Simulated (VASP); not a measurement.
Te2Mo, 3 atoms in the cell. The cell holds a slab with vacuum, 3 atoms: a = 3.410 Å, b = 3.410 Å, c = 25.300 Å, α = 90.00°, β = 90.00°, γ = 120.00°. 

| Item | Value |
| --- | --- |
| Program | VASP 6.6.1 |
| Task | single point |
| Functional | PBEsol |
| Dispersion | D4 |
| Potentials or basis | VASP PAW PBE potentials, release 64 (Te, Mo_sv) |
| Cutoff | 400 eV |
| k mesh | 12 × 12 × 1 |
| Occupations | gaussian, width 0.04 eV |
| Spin | no spin polarisation |
| Dipole correction | yes |
| Further INCAR settings | ALGO = Normal; EDIFF = 1e-06; NBANDS = 20; NELMDL = -8 |

Potentials or basis: VASP PAW PBE potentials, release 64 (Te, Mo_sv).

Launch:

```console
$ cat potpaw_PBE.64/Te/POTCAR potpaw_PBE.64/Mo_sv/POTCAR > POTCAR
$ mpirun -np 1 vasp_std > vasp.out
```

Hardware: 1 thread of Intel Xeon 8481C (shared host).

Question: How long does it take, and how much memory?

Answer: Run time: 2.2 min on 1 thread of Intel Xeon 8481C, with other jobs on the host, peak memory 0.32 GiB. Counts: scf iterations 26, k points 19.
